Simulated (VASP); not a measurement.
A run of VASP 6.6.1 is set up as follows.

The input INCAR:

```
SYSTEM = Mg2O5
ALGO = Normal ; EDIFF = 1E-6
ENCUT = 520 ; GGA = PE
ISIF = 2 ; ISMEAR = 0
ISPIN = 2 ; LASPH = .True.
LCHARG = .False. ; LORBIT = 11
LREAL = .False. ; LWAVE = .False.
MAGMOM = 0 0 1 1 1 1 1 ; NBANDS = 30
NELM = 150 ; PREC = Accurate
SIGMA = 0.1
```

Contents of KPOINTS:

```
k-points
0
Gamma
  6 6 2
  0 0 0
```

Contents of POSCAR:

```
Mg2O5
1.0
    3.5837565100      0.0000000000      0.0000000000
   -1.7918782500      3.1036241800      0.0000000000
    0.0000000000      0.0000000000      7.6941726000
Mg O
2 5
Direct
    0.0000000000      0.0000000000      0.0000000000
    0.0000000000      0.0000000000      0.5000000000
    0.5000000000      0.0000000000      0.5000000000
    0.0000000000      0.5000000000      0.5000000000
    0.5000000000      0.5000000000      0.5000000000
    0.0000000000      0.0000000000      0.2030656800
    0.0000000000      0.0000000000      0.7969343200
```

Potentials or basis: VASP PAW PBE potentials, release 64 (Mg, O).

Command:

```console
$ cat potpaw_PBE.64/Mg/POTCAR potpaw_PBE.64/O/POTCAR > POTCAR
$ mpirun -np 1 vasp_std > vasp.out
```

Estimate the site moments.

Mg +0.01, +0.00; O +0.15, +0.56 (each value once) μB.

What does it give for the largest force?

10.711 eV/Å.

Estimate the net moment.

1.88 μB per cell.

Estimate the pressure.

51.1 GPa.

Forces in eV/Å, atoms in the order of the input:
```
Mg    0.000   0.000   0.000
Mg    0.000   0.000   0.000
O     0.000   0.000   0.000
O     0.000   0.000   0.000
O     0.000   0.000   0.000
O     0.000   0.000  10.711
O     0.000   0.000 -10.711
```

Caveat: the k points lie up to 0.41 Å⁻¹ apart; forces of over 1 eV/Å act on the atoms, so gaps and moduli don't describe the material at rest.

Cost: the PBE single point behind this (7 atoms in its input) took 67 s of wall time on one MPI rank of Intel Xeon 6975P-C (Granite Rapids). The host was shared with other jobs, which can slow a run.
